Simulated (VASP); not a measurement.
Runs of VASP 6.6.1 on CaTa3. The structure is that of space group Pm-3m (No. 221), or close to it. The cells are those of the table. 

```tsv
task	cell	k mesh	cutoff (eV)	gap on the mesh (eV)	pressure (GPa)	relaxed volume (Å³/atom)
single point	a = 4.348 Å, 4 atoms	4 × 4 × 4	520	none	0.2	-
single point	a = 4.245 Å, 4 atoms	4 × 4 × 4	520	none	(b)	-
relaxation of cell and atoms	relaxed from a = 4.245 Å, 4 atoms	4 × 4 × 4	600	none	-0.2	20.61
relaxation of cell and atoms	relaxed from a = 4.348 Å, 4 atoms	10 × 10 × 10	600	none	0.0	(a)
single point	a = 4.349 Å, 4 atoms	10 × 10 × 10	520	none	0.1	-
```

Alike in all rows: level PBE; potentials or basis VASP PAW PBE potentials, release 64 (Ca_sv, Ta_pv); no spin polarisation; smearing gaussian 0.1 eV.

Task: Estimate the missing entries.

Result: (a) 20.58; (b) 10.0.

Caveats: some runs use coarse meshes; spin-orbit coupling is left out, which moves the levels of the heavy elements.

A k mesh can miss the band edges, and the runs leave out spin-orbit coupling on Ta.

A gap of «none» marks levels without a gap at the run's occupations.

Wall-clock times with 4 atoms in the input: PBE single point (3 runs), 8.6 to 47 s each; PBE cell relaxation (2 runs), 28 s to 2.1 min each. They ran on one MPI rank of Intel Xeon 6975P-C (Granite Rapids). The times give a sense of scale, and aren't a controlled comparison. The hosts were shared, so the times are rough.
